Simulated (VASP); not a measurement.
**Mg2NCl: single point with PBE**

The system is Mg2NCl.

```xyz
16
Lattice="3.3546 -5.8104 0.0000 -3.3546 -5.8104 0.0000 0.0000 -3.8736 -6.0631" Properties=species:S:1:pos:R:3 pbc="T T T"
Mg    0.0443   -9.6408   -2.0959
Mg   -1.5198   -6.9559   -2.0662
Mg    1.7071   -6.5947   -2.1339
Mg    0.2234   -3.9972   -2.0886
Mg   -0.3104   -5.7525   -4.2556
Mg    1.9721   -8.7272   -4.0196
Mg   -1.4370   -8.6844   -4.2549
Mg   -0.1098  -11.6289   -3.9045
N     0.1783   -1.7629   -2.9391
N     1.7747   -4.7792   -2.8508
N    -1.5010   -4.9807   -2.9718
N     0.0223   -7.8108   -3.1550
Cl   -0.0353   -5.5146   -0.2150
Cl   -1.5832   -2.8619   -0.2334
Cl    1.6630   -2.5982    0.2393
Cl    0.0783    0.2018   -0.3254
```

This cell differs from its parent crystal: dynamics (npt langevin) at 1800 K, volume x 1.06, from the last frame before.

* Program: VASP 6.6.1
* Task: single point
* Functional: PBE
* Potentials or basis: VASP PAW PBE potentials, release 64 (Mg, N, Cl)
* Cutoff: 520 eV
* k mesh: 2 × 2 × 2, shifted
* Occupations: fermi-dirac, width 0.1551 eV
* Spin: no spin polarisation

| Item | Value |
| --- | --- |
| Pressure | 2.5 GPa |
| Largest force | 2.899 eV/Å |
| Band gap on the k mesh | 2.77 eV |

Forces on the atoms (eV/Å):
```
Mg   1.061  0.192  0.358
Mg   0.160  0.985  0.488
Mg  -0.628 -1.991  1.163
Mg  -1.596  1.384  0.588
Mg   1.662 -1.317 -0.613
Mg  -0.717  0.380  0.286
Mg  -0.842 -0.175  0.341
Mg   1.384  0.428 -0.924
N   -1.557 -2.133 -1.196
N    0.970  0.393 -2.400
N   -1.480  2.090 -0.592
N    1.394  0.488  0.162
Cl   0.586 -0.999  0.757
Cl  -0.367  0.675  0.369
Cl   0.352 -0.212 -0.162
Cl  -0.384 -0.189  1.376
```

Stress tensor (GPa, compression positive):
```
 2.60  0.01 -1.52
 0.01  2.11  0.22
-1.52  0.22  2.74
```

Levels at points of the mesh, in eV from the valence-band top:
```tsv
k point	band 28	band 29	band 30	band 31	band 32	band 33	band 34	band 35	band 36	band 37
(0.25, 0.25, 0.25)	-0.78	-0.63	-0.60	-0.43	0.00	2.77	3.62	3.73	3.83	4.35
```

Run time: 96 s on 1 thread of AMD EPYC 7R13 Processor (Zen 3), with other jobs on the host, peak memory 0.31 GiB.

Caveat: the atoms stand as in a frame of molecular dynamics; a shifted mesh leaves out Γ, where band edges can lie; forces of over 1 eV/Å act on the atoms, so gaps and moduli don't describe the material at rest. A k mesh can miss the band edges.
